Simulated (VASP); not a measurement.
Input of a VASP 6.6.1 run:

Contents of INCAR:

```
ALGO = Normal
EDIFF = 1E-6
ENCUT = 600
GGA = PE
GGA_COMPAT = F
ISIF = 2
ISMEAR = -1
LASPH = T
LCHARG = F
LREAL = F
LWAVE = F
NBANDS = 33
NELM = 120
PREC = Accurate
SIGMA = 0.1
```

File KPOINTS:

```
k-points
0
Gamma
  4 4 4
```

File POSCAR:

```
FePb3
1.0
    4.6084850000      0.0000000000      0.0000000000
    0.0000000000      4.6084850000      0.0000000000
    0.0000000000      0.0000000000      4.6084850000
Pb Fe
3 1
Direct
    0.0000000000      0.5000000000      0.5000000000
    0.5000000000      0.0000000000      0.5000000000
    0.5000000000      0.5000000000      0.0000000000
    0.0000000000      0.0000000000      0.0000000000
```

Potentials or basis: VASP PAW PBE potentials, release 64 (Pb_d, Fe).

Command:

```console
$ cat potpaw_PBE.64/Pb_d/POTCAR potpaw_PBE.64/Fe/POTCAR > POTCAR
$ mpirun -np 1 vasp_std > vasp.out
```

Question: Estimate the pressure.

Answer: 2.5 GPa.

Question: Estimate the band gap on the k mesh.

Answer: Zero (bands 25 and 26 overlap by 0.33 eV).

Caveat: spin-orbit coupling is left out, which moves the levels of the heavy elements; the run has no spin polarisation. Spin polarisation is off, so any magnetic state and its effect on volume and gap are missing.

The PBE single point behind this (4 atoms in its input) took 47 s (wall time) on one MPI rank of Intel Xeon 8481C. The host was shared with other jobs.
